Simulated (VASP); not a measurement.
## AlN (a cell with a defect): single point with HSE06

The system is AlN (a cell with a defect).

```
Al N
1.0
     9.34145    0.00000    0.00000
     0.00000   10.78657    0.00000
     0.00000    0.00000    9.96706
Al N
47 47
Direct
  0.16729 0.08407 0.24989
  0.16354 0.08017 0.74794
  0.00011 0.33402 0.25064
  0.00012 0.33427 0.74732
  0.50009 0.08319 0.24911
  0.50009 0.08034 0.74877
  0.33601 0.33420 0.25772
  0.30653 0.31841 0.75003
  0.16733 0.58284 0.24875
  0.16542 0.58461 0.74916
  0.00008 0.83327 0.24864
  0.00007 0.83186 0.74879
  0.83286 0.08406 0.24988
  0.83660 0.08016 0.74791
  0.66424 0.33416 0.25774
  0.69380 0.31830 0.75011
  0.50009 0.58096 0.25767
  0.50003 0.61302 0.75051
  0.33358 0.83226 0.24969
  0.33074 0.83662 0.74799
  0.83283 0.58281 0.24874
  0.83474 0.58461 0.74916
  0.66658 0.83225 0.24968
  0.66942 0.83660 0.74798
  0.00008 0.16896 0.49540
  0.00011 0.16678 0.99989
  0.33375 0.16735 0.49453
  0.33426 0.16502 0.00008
  0.17040 0.41648 0.49428
  0.16620 0.41764 0.00023
  0.00008 0.66582 0.49695
  0.00011 0.66689 0.99970
  0.66651 0.16742 0.49444
  0.66595 0.16501 0.00008
  0.50010 0.41654 0.99939
  0.33496 0.66590 0.49461
  0.33183 0.66659 0.00006
  0.16515 0.91638 0.49679
  0.16667 0.91660 0.99963
  0.82974 0.41637 0.49425
  0.83411 0.41767 0.00018
  0.66522 0.66583 0.49458
  0.66843 0.66658 0.00003
  0.50012 0.91462 0.49622
  0.50011 0.91578 0.99972
  0.83504 0.91635 0.49678
  0.83355 0.91659 0.99963
  0.00009 0.16707 0.18980
  0.00007 0.16814 0.68906
  0.33402 0.16711 0.18849
  0.33327 0.16156 0.68870
  0.16779 0.41630 0.18843
  0.16532 0.41916 0.68856
  0.00009 0.66646 0.18925
  0.00008 0.66630 0.68917
  0.66614 0.16705 0.18843
  0.66688 0.16156 0.68866
  0.50013 0.41662 0.18706
  0.33395 0.66577 0.18825
  0.32931 0.66897 0.68859
  0.16698 0.91680 0.18927
  0.16457 0.91598 0.68890
  0.83245 0.41630 0.18833
  0.83490 0.41914 0.68862
  0.66624 0.66576 0.18822
  0.67080 0.66892 0.68857
  0.50009 0.91596 0.18953
  0.50009 0.91469 0.68914
  0.83318 0.91678 0.18925
  0.83559 0.91600 0.68889
  0.16488 0.08127 0.44012
  0.16668 0.08363 0.93859
  0.00011 0.33609 0.44070
  0.00013 0.33344 0.93794
  0.50011 0.08090 0.43964
  0.50008 0.08233 0.93874
  0.32141 0.32599 0.44056
  0.33494 0.33351 0.93317
  0.16622 0.58415 0.43921
  0.16651 0.58324 0.93892
  0.00010 0.83193 0.43910
  0.00010 0.83328 0.93937
  0.83531 0.08121 0.44008
  0.83350 0.08362 0.93855
  0.67869 0.32599 0.44047
  0.66529 0.33354 0.93317
  0.50005 0.59733 0.44008
  0.50010 0.58189 0.93310
  0.33071 0.83509 0.43991
  0.33342 0.83291 0.93858
  0.83398 0.58411 0.43922
  0.83371 0.58327 0.93889
  0.66947 0.83502 0.43990
  0.66677 0.83290 0.93857
```

* Program: VASP 6.6.1
* Task: single point
* Functional: HSE06
* Potentials or basis: VASP PAW PBE potentials, release 64 (Al, N)
* Cutoff: 520 eV
* k mesh: 1 × 1 × 1, shifted
* Occupations: fermi-dirac, width 0.05 eV
* Spin: no spin polarisation

The pressure is -0.9 GPa. The largest force is 0.448 eV/Å. The band gap on the k mesh is 1.20 eV.

Forces in eV/Å, atoms in the order of the input:
```
Al   0.009  0.012  0.028
Al  -0.020 -0.043 -0.011
Al   0.001  0.006  0.041
Al   0.002 -0.015 -0.008
Al  -0.003  0.015  0.029
Al  -0.001 -0.040 -0.004
Al  -0.012 -0.012  0.136
Al  -0.384 -0.215  0.085
Al   0.013 -0.009  0.029
Al  -0.036  0.026 -0.010
Al   0.002 -0.001  0.018
Al   0.000  0.009 -0.011
Al  -0.006  0.009  0.026
Al   0.022 -0.043 -0.011
Al   0.009 -0.010  0.122
Al   0.381 -0.210  0.087
Al  -0.001  0.006  0.101
Al   0.002  0.418  0.094
Al  -0.003  0.001  0.021
Al  -0.022  0.029 -0.008
Al  -0.011 -0.007  0.028
Al   0.035  0.026 -0.012
Al   0.004  0.001  0.021
Al   0.022  0.030 -0.008
Al   0.003  0.005 -0.032
Al   0.000 -0.010  0.036
Al  -0.025  0.118 -0.099
Al  -0.002 -0.051  0.068
Al   0.062 -0.093 -0.112
Al  -0.035  0.023  0.071
Al   0.002 -0.011 -0.025
Al   0.001  0.011  0.032
Al   0.019  0.104 -0.093
Al   0.002 -0.051  0.064
Al   0.001  0.000  0.125
Al   0.080 -0.035 -0.091
Al  -0.045  0.024  0.064
Al   0.013  0.012 -0.027
Al  -0.005 -0.004  0.030
Al  -0.051 -0.085 -0.109
Al   0.032  0.023  0.069
Al  -0.082 -0.034 -0.090
Al   0.042  0.023  0.064
Al  -0.001  0.027 -0.026
Al  -0.001 -0.003  0.032
Al  -0.014  0.010 -0.026
Al   0.004 -0.004  0.030
N   -0.001 -0.005 -0.038
N   -0.001  0.011  0.047
N    0.007 -0.040 -0.067
N    0.034  0.177  0.084
N   -0.026  0.033 -0.073
N    0.141 -0.062  0.098
N   -0.001  0.008 -0.042
N    0.000 -0.005  0.040
N   -0.004 -0.032 -0.059
N   -0.031  0.178  0.082
N    0.000  0.004 -0.073
N   -0.031  0.017 -0.058
N    0.137 -0.105  0.080
N   -0.006 -0.005 -0.035
N    0.022  0.013  0.042
N    0.022  0.029 -0.064
N   -0.141 -0.063  0.093
N    0.032  0.017 -0.056
N   -0.136 -0.106  0.082
N    0.000 -0.004 -0.035
N   -0.001  0.000  0.037
N    0.005 -0.004 -0.034
N   -0.022  0.011  0.040
N   -0.007 -0.044 -0.008
N    0.008  0.012 -0.022
N   -0.007 -0.009 -0.002
N    0.000  0.004 -0.033
N    0.002 -0.027 -0.007
N    0.001  0.019 -0.026
N   -0.128 -0.074 -0.024
N    0.048  0.027 -0.171
N   -0.013  0.018 -0.002
N    0.021 -0.012 -0.025
N   -0.001  0.011 -0.004
N    0.000 -0.007 -0.009
N    0.004 -0.034 -0.007
N   -0.009  0.012 -0.022
N    0.135 -0.072 -0.024
N   -0.051  0.025 -0.169
N    0.003  0.160 -0.025
N    0.000 -0.055 -0.167
N   -0.004  0.009 -0.007
N    0.008 -0.010 -0.021
N    0.009  0.016 -0.003
N   -0.021 -0.014 -0.024
N    0.005  0.011 -0.007
N   -0.007 -0.010 -0.020
```

Stress tensor (GPa, compression positive):
```
-0.29  0.02 -0.01
 0.02 -0.07 -0.02
-0.01 -0.02 -2.33
```

Levels at points of the mesh, in eV from the valence-band top:
| k point | band 186 | band 187 | band 188 | band 189 | band 190 | band 191 |
| --- | --- | --- | --- | --- | --- | --- |
| (0.25, 0.25, 0.25) | -1.01 | -0.20 | 0.00 | 1.20 | 4.27 | 4.35 |

Wall time 8.3 min on 4 MPI ranks on Intel(R) Xeon(R) 6975P-C (Granite Rapids) (shared host), peak memory 0.81 GiB a rank.

Caveat: the PAW data sets were made with another functional, which shifts forces and pressure a little.
